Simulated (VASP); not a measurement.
Runs of VASP 6.6.1 on P. The structure is that of space group Cmce (No. 64), or close to it. The cells are those of the table. 

```csv
level,spin,cell,k mesh,cutoff (eV),smearing,gap on the mesh (eV),pressure (GPa),largest force (eV/Å)
PBEsol+D3(BJ),off,"a = 5.670, b = 5.670, c = 4.513 Å, angles 90.0, 90.0, 146.4°, 4 atoms",8 × 8 × 6,520,fermi-dirac 0.05 eV,0.01,-1.4,0.45
PBE+D4,off,"a = 5.708, b = 5.708, c = 4.544 Å, angles 90.0, 90.0, 146.4°, 4 atoms",8 × 8 × 6,520,fermi-dirac 0.05 eV,0.11,-1.1,0.30
PBE,off,"a = 5.708, b = 5.708, c = 4.544 Å, angles 90.0, 90.0, 146.4°, 4 atoms",3 × 3 × 2,520,fermi-dirac 0.05 eV,0.67,2.1,0.35
PBE,off,"a = 5.708, b = 5.708, c = 4.544 Å, angles 90.0, 90.0, 146.4°, 4 atoms",5 × 5 × 4,500,fermi-dirac 0.02 eV,0.45,1.8,0.28
PBEsol+D3(BJ),off,"a = 5.708, b = 5.708, c = 4.544 Å, angles 90.0, 90.0, 146.4°, 4 atoms",8 × 8 × 6,520,fermi-dirac 0.05 eV,0.02,-2.9,0.28
revPBE,off,"a = 5.708, b = 5.708, c = 4.544 Å, angles 90.0, 90.0, 146.4°, 4 atoms",8 × 8 × 6,520,fermi-dirac 0.05 eV,(c),(a),0.29
PBEsol,collinear,"a = 5.670, b = 5.670, c = 4.513 Å, angles 90.0, 90.0, 146.4°, 4 atoms",8 × 8 × 6,520,gaussian 0.1 eV,0.01,(b),0.44
PBEsol+D3(BJ),off,"a = 5.592, b = 5.592, c = 4.451 Å, angles 90.0, 90.0, 146.4°, 4 atoms",8 × 8 × 6,520,fermi-dirac 0.05 eV,0.05,2.0,0.85
```

Alike in all rows: task single point; potentials or basis VASP PAW PBE potentials, release 64 (P).

Problem. Estimate the missing entries.

Solution. (a) 2.8; (b) 0.9; (c) 0.16.

Caveats: some runs use coarse meshes; the PAW data sets were made with another functional, which shifts forces and pressure a little (at least some runs).

A k mesh can miss the band edges.

Wall time of the runs with 4 atoms in the input: PBE single point (2 runs), 13 to 37 s each; PBEsol+D3(BJ) single point (3 runs), 93 s to 1.9 min each; revPBE single point, 1.7 min; PBE+D4 single point, 1.8 min; PBEsol single point, 3 min. They ran on one MPI rank of various AMD EPYC and Intel Xeon processors. Launch command: `mpirun -np 1 vasp_std > vasp.out`. Each time covers all that its run computed. The hosts were shared, so the times are rough.
